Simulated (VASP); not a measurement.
Write the native input for VASP 6.6.1 that does the following.

```yaml
Task: single point
Functional: PBE
Potentials_or_basis: VASP PAW PBE potentials, release 64 (Sc_sv, Ru_pv)
Cutoff: 500 eV
k_mesh: 6 × 6 × 4
Occupations: gaussian, width 0.1 eV
Spin: no spin polarisation
Dipole_correction: no
Further_INCAR_settings: ALGO = Normal; EDIFF = 1e-06; NBANDS = 34
```

The structure of ScRu3 lies in POSCAR:

```
ScRu3
1.0
    4.4999482506     -0.0000000036      0.0000000000
   -2.2499741222      3.8970695026      0.0000000000
    0.0000000000      0.0000000000      4.6721371252
Sc Ru
1 3
Direct
    0.0000000000      0.0000000000      0.5000000000
    0.3333333333      0.6666666667      0.5000000000
    0.6666666667      0.3333333333      0.5000000000
    0.0000000000      0.0000000000      0.0000000000
```

The cell was generated, and may not be a known phase.

The input as run:

INCAR

```
PREC = Accurate
ENCUT = 500
EDIFF = 1E-6
ISMEAR = 0
SIGMA = 0.1
LREAL = False
LASPH = True
NELM = 120
ALGO = Normal
ISIF = 2
LWAVE = False
LCHARG = False
GGA = PE
NBANDS = 34
GGA_COMPAT = False
```

KPOINTS

```
regular mesh
0
Gamma
  6 6 4
```

Potentials or basis: VASP PAW PBE potentials, release 64 (Sc_sv, Ru_pv).

Launch:

```bash
$ cat potpaw_PBE.64/Sc_sv/POTCAR potpaw_PBE.64/Ru_pv/POTCAR > POTCAR
$ mpirun -np 1 vasp_std > vasp.out
```

It gave:

```yaml
Pressure: 0.4 GPa
Band_gap_on_the_k_mesh: zero (an odd number of electrons rules out a gap without spin polarisation)
```

Wall time 75 s on 1 thread of Intel Xeon 8481C (shared host), peak memory 0.22 GiB.
